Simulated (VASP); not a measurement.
# CoSi (P2_13) in VASP: a series of runs

CoSi is run at these levels: PBE; tasks: single point.

Everything below comes from runs of VASP 6.6.1. Logs are shortened: lines on timing, memory, paths and dates and some standing lists are left out, and cuts for length are marked.

### Step 1. The cell of the first run

The structure is cubic, space group P2_13 (No. 198). The conventional cell has a = 4.340 Å, b = 4.340 Å, c = 4.340 Å, α = 90.00°, β = 90.00°, γ = 90.00°. Co (site symmetry 3) has 7 Si at 2.28 to 2.37 Å and 6 Co at 2.67 Å within 3.0 Å. Within 3.0 Å of Si (site symmetry 3) lie 7 Co at 2.28 to 2.37 Å and 6 Si at 2.69 Å.

### Step 2. Single point, PBE (10.22 Å³/atom)

INCAR reads:

```
SYSTEM = CoSi
PREC = Accurate
ENCUT = 520
EDIFF = 1E-6
ISMEAR = 0
SIGMA = 0.1
LREAL = .False.
LASPH = .True.
NELM = 100
ALGO = Normal
ISIF = 2
LWAVE = .False.
LCHARG = .False.
GGA = PE
NBANDS = 36
```

KPOINTS reads:

```
regular mesh
0
Gamma
  8 8 8
  0 0 0
```

POSCAR reads:

```
CoSi
1.0
    4.3403981963      0.0000000000      0.0000000000
    0.0000000000      4.3403981963      0.0000000000
    0.0000000000      0.0000000000      4.3403981963
Co Si
4 4
Direct
    0.1469179746      0.1469179746      0.1469179746
    0.3530820254      0.8530820254      0.6469179746
    0.6469179746      0.3530820254      0.8530820254
    0.8530820254      0.6469179746      0.3530820254
    0.8439032067      0.8439032067      0.8439032067
    0.6560967933      0.1560967933      0.3439032067
    0.3439032067      0.6560967933      0.1560967933
    0.1560967933      0.3439032067      0.6560967933
```

Potentials or basis: VASP PAW PBE potentials, release 64 (Co, Si).

The run is started by

```
$ cat potpaw_PBE.64/Co/POTCAR potpaw_PBE.64/Si/POTCAR > POTCAR
$ mpirun -np 1 vasp_std > vasp.out
```

OUTCAR:

```text
SYSTEM = CoSi
   PREC = Accurate
   ENCUT = 520
   EDIFF = 1E-6
   ISMEAR = 0
   LREAL = .False.
   LASPH = .True.
   NELM = 100
   ISIF = 2
   GGA = PE

 ion  position               nearest neighbor table
   1  0.147  0.147  0.147-   5 2.28   6 2.30   7 2.30   8 2.30   7 2.37   8 2.37   6 2.37   3 2.67
                             4 2.67   2 2.67   2 2.67   4 2.67   3 2.67
   2  0.353  0.853  0.647-   6 2.28   5 2.30   7 2.30   8 2.30   7 2.37   8 2.37   5 2.37   1 2.67
                             1 2.67   3 2.67   3 2.67   4 2.67   4 2.67
   3  0.647  0.353  0.853-   7 2.28   6 2.30   5 2.30   8 2.30   8 2.37   6 2.37   5 2.37   1 2.67
                             4 2.67   2 2.67   2 2.67   4 2.67   1 2.67
   4  0.853  0.647  0.353-   8 2.28   6 2.30   7 2.30   5 2.30   6 2.37   5 2.37   7 2.37   1 2.67
                             3 2.67   2 2.67   1 2.67   2 2.67   3 2.67
   5  0.844  0.844  0.844-   1 2.28   2 2.30   3 2.30   4 2.30   3 2.37   4 2.37   2 2.37   6 2.69
                             7 2.69   8 2.69   6 2.69   8 2.69   7 2.69
   6  0.656  0.156  0.344-   2 2.28   1 2.30   3 2.30   4 2.30   3 2.37   4 2.37   1 2.37   8 2.69
                             5 2.69   5 2.69   7 2.69   7 2.69   8 2.69
   7  0.344  0.656  0.156-   3 2.28   2 2.30   1 2.30   4 2.30   4 2.37   2 2.37   1 2.37   8 2.69
                             5 2.69   8 2.69   6 2.69   6 2.69   5 2.69
   8  0.156  0.344  0.656-   4 2.28   2 2.30   3 2.30   1 2.30   2 2.37   1 2.37   3 2.37   7 2.69
                             5 2.69   7 2.69   5 2.69   6 2.69   6 2.69

  LATTYP: Found a simple cubic cell.
 ALAT       =     4.3403981963

  Lattice vectors:

 A1 = (   4.3403981963,   0.0000000000,   0.0000000000)
 A2 = (   0.0000000000,   4.3403981963,   0.0000000000)
 A3 = (   0.0000000000,   0.0000000000,   4.3403981963)

Analysis of symmetry for initial positions (statically):
=====================================================================
 Subroutine PRICEL returns:
 Original cell was already a primitive cell.

 Routine SETGRP: Setting up the symmetry group for a
 simple cubic supercell.

 Subroutine GETGRP returns: Found 12 space group operations
 (whereof  3 operations were pure point group operations)
 out of a pool of 48 trial point group operations.

The static configuration has the point symmetry C_3 .
 The point group associated with its full space group is T   .

Analysis of symmetry for dynamics (positions and initial velocities):
=====================================================================
 Subroutine PRICEL returns:
 Original cell was already a primitive cell.

 Routine SETGRP: Setting up the symmetry group for a
 simple cubic supercell.

 Subroutine GETGRP returns: Found 12 space group operations
[... 126 lines left out ...]
   PSTRESS=    0.0 pullay stress
   NELECT =      52.0000    total number of electrons
   NUPDOWN=      -1.0000    fix difference up-down
   EMIN   =  10.00;   EMAX   =-10.00  energy-range for DOS
   EFERMI =   0.00;   METHOD = LEGACY
   ISMEAR =     0;   SIGMA  =   0.10  broadening in eV -4-tet -1-fermi 0-gaus
   EFERMI_NEDOS =   21; number of points for ismear=-14 and -15
   IALGO  =     38    algorithm
   IMIX   =      4    mixing-type and parameters
     AMIX     =   0.40;   BMIX     =  1.00
     AMIX_MAG =   1.60;   BMIX_MAG =  1.00
  volume/ion in A,a.u.               =      10.22        68.98
  Fermi-wavevector in a.u.,A,eV,Ry     =   1.407818  2.660389 26.966070  1.981950
  Thomas-Fermi vector in A             =   2.530038
   LORBIT       =      0    0 simple, 1 ext, 2 COOP (PROOUT), +10 PAW based schemes
   GGA     = PE    functional components
   LHFCALC =     F    Hartree Fock is set to
   AEXX    =    0.0000 exact exchange contribution
   IVDW    =     0    specifies the selected vdW correction
   LEPSILON=     F    determine dielectric tensor
   LRPA    =     F    only Hartree local field effects (RPA)
 non-spin polarized calculation
 Gauss-broadening in eV      SIGMA  =   0.10
  energy-cutoff  :      520.00
  volume of cell :       81.77
 maximum number of plane-waves:      2272
   NGX = 17   NGY = 17   NGZ = 17

 number of electron      51.9999966 magnetization

 Free energy of the ion-electron system (eV)
  ---------------------------------------------------
  ext. energy  EPLUGINS =         0.00000000
  ---------------------------------------------------
  free energy    TOTEN  =       -54.51462295 eV

  energy without entropy =      -54.50872218  energy(sigma->0) =      -54.51167256

 E-fermi :  13.0939     XC(G=0): -13.1837

 val. band max:       13.0820566760   @ k =   0.5000   0.5000   0.3750
 cond. band min:      13.2308637419   @ k =   0.3750   0.3750   0.3750
 fundamental gap:      0.1488070660
 Fermi energy:        13.0938956693

 k-point     1 :       0.0000    0.0000    0.0000
  band No.  band energies     occupation
      1      -1.1173      2.00000
      2       4.5963      2.00000
      3       4.5963      2.00000
      4       4.5963      2.00000
      5       7.3051      2.00000
      6       7.3051      2.00000
[... 925 lines left out ...]
     35      18.1587      0.00000
     36      19.0986      0.00000

 [... further k-points ...]

------------------------ aborting loop because EDIFF is reached ----------------------------------------

  FORCE on cell =-STRESS in cart. coord.  units (eV):
  Direction    XX          YY          ZZ          XY          YZ          ZX
  --------------------------------------------------------------------------------------
  -------------------------------------------------------------------------------------
  Total        7.9503576      7.9503576      7.9503576      0.0000000      0.0000000      0.0000000
  in kB      155.7788598    155.7788598    155.7788598      0.0000000      0.0000000      0.0000000
  external PRESSURE =     155.7788598 kB  Pullay stress =       0.0000000 kB

 VOLUME and BASIS-vectors are now :
 -----------------------------------------------------------------------------
  energy-cutoff  :      520.00
  volume of cell :       81.77
      direct lattice vectors                 reciprocal lattice vectors
     4.340398196  0.000000000  0.000000000     0.230393608  0.000000000  0.000000000
     0.000000000  4.340398196  0.000000000     0.000000000  0.230393608  0.000000000
     0.000000000  0.000000000  4.340398196     0.000000000  0.000000000  0.230393608

 POSITION                                       TOTAL-FORCE (eV/Angst)
 -----------------------------------------------------------------------------------
      0.63768      0.63768      0.63768        -0.000424     -0.000424     -0.000424
      1.53252      3.70272      2.80788         0.000424      0.000424     -0.000424
      2.80788      1.53252      3.70272        -0.000424      0.000424      0.000424
      3.70272      2.80788      1.53252         0.000424     -0.000424      0.000424
      3.66288      3.66288      3.66288         0.002677      0.002677      0.002677
      2.84772      0.67752      1.49268        -0.002677     -0.002677      0.002677
      1.49268      2.84772      0.67752         0.002677     -0.002677     -0.002677
      0.67752      1.49268      2.84772        -0.002677      0.002677     -0.002677
 -----------------------------------------------------------------------------------
    total drift:                                0.000000      0.000000      0.000000

  FREE ENERGIE OF THE ION-ELECTRON SYSTEM (eV)
  ---------------------------------------------------
  free  energy   TOTEN  =       -54.5146229473 eV

  energy  without entropy=      -54.5087221812  energy(sigma->0) =      -54.51167256
```

OSZICAR:

```text
N       E                     dE             d eps       ncg     rms          rms(c)
DAV:   1     0.364209982144E+03    0.36421E+03   -0.22167E+04  3240   0.169E+03
DAV:   2    -0.293020146657E+02   -0.39351E+03   -0.37501E+03  3240   0.369E+02
DAV:   3    -0.592299496497E+02   -0.29928E+02   -0.28585E+02  3524   0.123E+02
DAV:   4    -0.604117709972E+02   -0.11818E+01   -0.11689E+01  4128   0.225E+01
DAV:   5    -0.604551793571E+02   -0.43408E-01   -0.43369E-01  4208   0.413E+00    0.296E+01
DAV:   6    -0.649758961592E+02   -0.45207E+01   -0.10337E+02  4232   0.131E+02    0.252E+01
DAV:   7    -0.545282283104E+02    0.10448E+02   -0.44778E+01  3692   0.953E+01    0.817E+00
DAV:   8    -0.546143027273E+02   -0.86074E-01   -0.35672E+00  3612   0.104E+01    0.294E+00
DAV:   9    -0.545194324514E+02    0.94870E-01   -0.22745E-01  4640   0.582E+00    0.966E-01
DAV:  10    -0.545157228617E+02    0.37096E-02   -0.18787E-02  4060   0.917E-01    0.324E-01
DAV:  11    -0.545146772095E+02    0.10457E-02   -0.20004E-03  5288   0.504E-01    0.101E-01
DAV:  12    -0.545146273724E+02    0.49837E-04   -0.23668E-04  4416   0.157E-01    0.336E-02
DAV:  13    -0.545146279174E+02   -0.54501E-06   -0.61013E-05  5044   0.495E-02    0.374E-02
DAV:  14    -0.545146228651E+02    0.50523E-05   -0.20246E-05  4708   0.413E-02    0.178E-03
DAV:  15    -0.545146229473E+02   -0.82264E-07   -0.10786E-06  1896   0.831E-03
   1 F= -.54514623E+02 E0= -.54511673E+02  d E =-.590077E-02
```

It took 61 s on 1 thread of Intel Xeon Platinum 8559C (Emerald Rapids), shared host; peak memory 0.24 GiB.

Results:

```yaml
Free_energy: -54.5146 eV
Pressure: 15.6 GPa
Largest_force: 0.005 eV/Å
Band_gap_on_the_k_mesh: zero (bands 26 and 27 overlap by 0.23 eV)
```

Forces on the atoms (eV/Å):
```
Co   0.000  0.000  0.000
Co   0.000  0.000  0.000
Co   0.000  0.000  0.000
Co   0.000  0.000  0.000
Si   0.003  0.003  0.003
Si  -0.003 -0.003  0.003
Si   0.003 -0.003 -0.003
Si  -0.003  0.003 -0.003
```

Levels at points of the mesh, in eV from the Fermi level:
```
           k point  band 23  band 24  band 25  band 26  band 27  band 28  band 29  band 30
(0.00, 0.00, 0.00)    -0.86    -0.86    -0.02    -0.02    -0.02     2.77     2.77     2.77
(0.50, 0.00, 0.00)    -0.71    -0.71    -0.54    -0.54     1.07     1.07     1.69     1.69
(0.50, 0.50, 0.00)    -1.09    -1.09    -0.05    -0.05     0.65     0.65     2.23     2.23
(0.50, 0.50, 0.50)    -1.35    -1.35    -0.25    -0.25    -0.25    -0.25     5.83     5.83
```

Caveat: the cell stands under pressure; the run has no spin polarisation.

### Step 3. Single point, PBE (10.55 Å³/atom)

This run uses another cell than the first one, of 10.55 Å³/atom.

INCAR reads:

```
SYSTEM = CoSi
PREC = Accurate
ENCUT = 520
EDIFF = 1E-6
ISMEAR = 0
SIGMA = 0.1
LREAL = .FALSE.
LASPH = .TRUE.
NELM = 100
ALGO = Normal
ISIF = 2
LWAVE = .FALSE.
LCHARG = .FALSE.
GGA = PE
NBANDS = 36
```

KPOINTS reads:

```
regular mesh
0
G
  8 8 8
  0 0 0
```

POSCAR reads:

```
CoSi
1.0
    4.3860899561      0.0000000000      0.0000000000
    0.0000000000      4.3860899561      0.0000000000
    0.0000000000      0.0000000000      4.3860899561
Co Si
4 4
Direct
    0.1461026345      0.1461026345      0.1461026345
    0.3538973655      0.8538973655      0.6461026345
    0.6461026345      0.3538973655      0.8538973655
    0.8538973655      0.6461026345      0.3538973655
    0.8435370564      0.8435370564      0.8435370564
    0.6564629436      0.1564629436      0.3435370564
    0.3435370564      0.6564629436      0.1564629436
    0.1564629436      0.3435370564      0.6564629436
```

Potentials or basis: VASP PAW PBE potentials, release 64 (Co, Si).

The run is started by

```
$ cat potpaw_PBE.64/Co/POTCAR potpaw_PBE.64/Si/POTCAR > POTCAR
$ mpirun -np 1 vasp_std > vasp.out
```

Run time: 83 s. Hardware: 1 thread of Intel Xeon Platinum 8559C (Emerald Rapids), shared host; peak memory 0.26 GiB.

The run converged. Its results:

```yaml
Free_energy: -54.6968 eV
Pressure: 7.1 GPa
Largest_force: 0.007 eV/Å
Band_gap_on_the_k_mesh: zero (bands 26 and 27 overlap by 0.22 eV)
```

Forces on the atoms (eV/Å):
```
Co  -0.001 -0.001 -0.001
Co   0.001  0.001 -0.001
Co  -0.001  0.001  0.001
Co   0.001 -0.001  0.001
Si   0.004  0.004  0.004
Si  -0.004 -0.004  0.004
Si   0.004 -0.004 -0.004
Si  -0.004  0.004 -0.004
```

Levels at points of the mesh, in eV from the Fermi level:
```
           k point  band 23  band 24  band 25  band 26  band 27  band 28  band 29  band 30
(0.00, 0.00, 0.00)    -0.83    -0.83    -0.02    -0.02    -0.02     2.62     2.62     2.62
(0.50, 0.00, 0.00)    -0.68    -0.68    -0.52    -0.52     1.03     1.03     1.58     1.58
(0.50, 0.50, 0.00)    -1.05    -1.05    -0.05    -0.05     0.61     0.61     2.11     2.11
(0.50, 0.50, 0.50)    -1.29    -1.29    -0.24    -0.24    -0.24    -0.24     5.61     5.61
```

Caveat: the cell stands under pressure; the run has no spin polarisation. Spin polarisation is off, so any magnetic state and its effect on volume and gap are missing.

### Step 4. Single point, PBE

This run uses another cell than the first one, of 10.87 Å³/atom.

INCAR reads:

```
SYSTEM = CoSi
PREC     = Accurate       ! precision mode
ENCUT    = 520            ! plane-wave cutoff, eV
EDIFF    = 1E-6           ! SCF threshold, eV
ISMEAR   = 0              ! smearing method
SIGMA    = 0.1            ! smearing width, eV
LREAL    = .FALSE.        ! projectors in reciprocal space
LASPH    = .TRUE.         ! aspherical terms in the spheres
NELM     = 80             ! most SCF steps
ALGO     = Normal         ! electronic algorithm
ISIF     = 2              ! what is computed and relaxed
LWAVE    = .FALSE.        ! write WAVECAR
LCHARG   = .FALSE.        ! write CHGCAR
GGA      = PE             ! functional
NBANDS   = 36             ! bands
```

KPOINTS is that of step 3.

POSCAR reads:

```
CoSi
1.0
    4.4308490675      0.0000000000      0.0000000000
    0.0000000000      4.4308490675      0.0000000000
    0.0000000000      0.0000000000      4.4308490675
Co Si
4 4
Direct
    0.1450189122      0.1450189122      0.1450189122
    0.3549810878      0.8549810878      0.6450189122
    0.6450189122      0.3549810878      0.8549810878
    0.8549810878      0.6450189122      0.3549810878
    0.8431597104      0.8431597104      0.8431597104
    0.6568402896      0.1568402896      0.3431597104
    0.3431597104      0.6568402896      0.1568402896
    0.1568402896      0.3431597104      0.6568402896
```

The run is started by

```
$ cat potpaw_PBE.64/Co/POTCAR potpaw_PBE.64/Si/POTCAR > POTCAR
$ mpirun -np 1 vasp_std > vasp.out
```

Wall time 78 s (1 thread of Intel Xeon Platinum 8559C (Emerald Rapids), shared host); peak memory 0.26 GiB.

It converged, with:

```yaml
Free_energy: -54.7514 eV
Pressure: -0.1 GPa
Largest_force: 0.004 eV/Å
Band_gap_on_the_k_mesh: zero (bands 26 and 27 overlap by 0.21 eV)
```

Forces in eV/Å, atoms in the order of the input:
```
Co   0.001  0.001  0.001
Co  -0.001 -0.001  0.001
Co   0.001 -0.001 -0.001
Co  -0.001  0.001 -0.001
Si   0.002  0.002  0.002
Si  -0.002 -0.002  0.002
Si   0.002 -0.002 -0.002
Si  -0.002  0.002 -0.002
```

Levels at points of the mesh, in eV from the Fermi level:
```csv
k point,band 22,band 23,band 24,band 25,band 26,band 27,band 28,band 29,band 30,band 31
"(0.00, 0.00, 0.00)",-0.92,-0.79,-0.79,-0.02,-0.02,-0.02,2.48,2.48,2.48,2.90
"(0.50, 0.00, 0.00)",-1.05,-0.66,-0.66,-0.50,-0.50,0.99,0.99,1.47,1.47,4.26
"(0.50, 0.50, 0.00)",-1.50,-1.01,-1.01,-0.05,-0.05,0.57,0.57,1.99,1.99,2.49
"(0.50, 0.50, 0.50)",-1.23,-1.23,-1.23,-0.23,-0.23,-0.23,-0.23,5.39,5.39,5.39
```

Caveat: the run has no spin polarisation. Spin polarisation is off, so any magnetic state and its effect on volume and gap are missing.

[end of part 1 of 2]
